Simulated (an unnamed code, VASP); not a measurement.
This is a calculation of CoO for the unnamed code.

Contents of input.yaml:

```yaml
crystal:
  lattice:
    - [1.5054695445, 0.8691832468, 2.4399269062]
    - [-1.5054695445, 0.8691832468, 2.4399269062]
    - [0.0, -1.7383664936, 2.4399269062]
  atoms:
    - { symbol: Co, position: [0.0, 0.0, 0.0], spin: 2.0 }
    - { symbol: O, position: [0.5, 0.5, 0.5] }
kpoints:
  mp_grid: { grid: [11, 11, 11] }
scf:
  occupations: { method: fermi_dirac, width: 0.05 }
hamiltonian:
  xc: pbesol
  pseudopotentials: { kind: all_electron, lapw: { basis_error: 0.001 } }
magnetization:
  spin_polarized: true
output:
  forces: true
  stress: true
  eigenvalues: true
  populations: true
```

Potentials or basis: all-electron LAPW, scalar-relativistic.

Launch:

```sh
$ dft run input.yaml --threads 2 --pin off --max-ram 6144MiB --backend cpu --events-out ev --progress --plain --runs-dir out
```

Question: Translate it to VASP 6.6.1. Potentials there: VASP PAW PBE potentials, release 64 (Co, O).

Answer: As run (the cutoff follows the program's own potentials):

INCAR

```
ALGO = Normal ; EDIFF = 1E-6
ENCUT = 520 ; GGA = PS
ISIF = 2 ; ISMEAR = -1
ISPIN = 2 ; LASPH = T
LCHARG = F ; LMAXMIX = 4
LORBIT = 11 ; LREAL = F
LWAVE = F ; MAGMOM = 2 0
NBANDS = 18 ; NELM = 150
PREC = Accurate ; SIGMA = 0.05
```

The input KPOINTS:

```
k-points
0
Gamma
  11 11 11
```

POSCAR

```
CoO
1.0
    1.5054695445      0.8691832468      2.4399269062
   -1.5054695445      0.8691832468      2.4399269062
    0.0000000000     -1.7383664936      2.4399269062
Co O
1 1
Direct
    0.0000000000      0.0000000000      0.0000000000
    0.5000000000      0.5000000000      0.5000000000
```

Potentials or basis: VASP PAW PBE potentials, release 64 (Co, O).

Launch:

```console
$ cat potpaw_PBE.64/Co/POTCAR potpaw_PBE.64/O/POTCAR > POTCAR
$ mpirun -np 1 vasp_std > vasp.out
```

Both were run:

|  | VASP | unnamed code | unnamed code less VASP |
| --- | --- | --- | --- |
| gap on the k mesh at the Fermi level (eV) | none | none | - |
| pressure (GPa) | -10.0 | -9.2 | +0.80 |
| traceless stress, the component that is largest in VASP (GPa) | -0.21 | -0.24 | -0.032 |
| net moment per atom (μB) | 1.45 | 1.47 | +0.013 |
| size of the moment on the site where the two differ most (μB) | 2.55 | 2.58 | +0.035 |

VASP's potentials were made for PBE, not for PBEsol. Site moments also hang on the region over which each program counts them. A gap of «none» marks a metal or a gap that the smearing closes. The unnamed code ran all-electron here, and VASP with PAW potentials.

How long it took:

|  | unnamed code | VASP |
| --- | --- | --- |
| wall time | 24 s | not given |
| run on | 2 threads | 1 core |
| processor | Arm Neoverse V2 | Intel Xeon 6975P-C (Granite Rapids) |
| launch command | `dft run input.yaml --threads 2 --pin off --max-ram 6144MiB --backend cpu --events-out ev --progress --plain --runs-dir out` | `mpirun -np 1 vasp_std > vasp.out` |

Each time is that of a single run on a host shared with other jobs, which can slow it. A time includes anything else that the run computed. The unnamed code was a development build.
